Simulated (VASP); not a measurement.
## Mo3As: single point with PBE

The system is Mo3As.

```
CELL_PARAMETERS angstrom
6.00629 0.00000 0.00000
-3.00315 5.20160 0.00000
0.00000 0.00000 4.77493
ATOMIC_POSITIONS crystal
Mo 0.83344 0.66689 0.25000
Mo 0.16656 0.83344 0.75000
Mo 0.66689 0.83344 0.75000
Mo 0.33311 0.16656 0.25000
Mo 0.83344 0.16656 0.25000
Mo 0.16656 0.33311 0.75000
As 0.33333 0.66667 0.25000
As 0.66667 0.33333 0.75000
```

The cell was generated, and may not be a known phase.

| Property | Result |
| --- | --- |
| Program | VASP 6.6.1 |
| Task | single point |
| Functional | PBE |
| Potentials or basis | VASP PAW PBE potentials, release 64 (Mo_sv, As) |
| Cutoff | 520 eV |
| k mesh | 3 × 3 × 4 |
| Occupations | gaussian, width 0.1 eV |
| Spin | no spin polarisation |
| Dipole correction | no |
| Further INCAR settings | ALGO = Fast; EDIFF = 1e-06; NBANDS = 57 |

The pressure is -26.8 GPa. The largest force is 0.656 eV/Å and the band gap on the k mesh is zero (bands 47 and 48 overlap by 0.15 eV).

Forces in eV/Å, atoms in the order of the input:
```
Mo   0.000  0.656  0.000
Mo  -0.568  0.328  0.000
Mo   0.568  0.328  0.000
Mo  -0.568 -0.328  0.000
Mo   0.568 -0.328  0.000
Mo   0.000 -0.656  0.000
As   0.000  0.000  0.000
As   0.000  0.000  0.000
```

Stress tensor (GPa, compression positive):
```
-28.52   0.00   0.00
  0.00 -28.52   0.00
  0.00   0.00 -23.49
```

Levels at points of the mesh, in eV from the Fermi level:
```csv
k point,band 45,band 46,band 47,band 48,band 49,band 50
"(0.00, 0.00, 0.00)",-1.01,-0.10,0.08,0.14,0.14,0.59
"(0.00, 0.00, 0.50)",-0.33,-0.33,0.01,0.01,0.01,0.01
```

Wall time 86 s on 1 thread of Intel(R) Xeon(R) Platinum 8488C (Sapphire Rapids) (shared host), peak memory 0.3 GiB.

Caveat: the k points lie up to 0.40 Å⁻¹ apart.
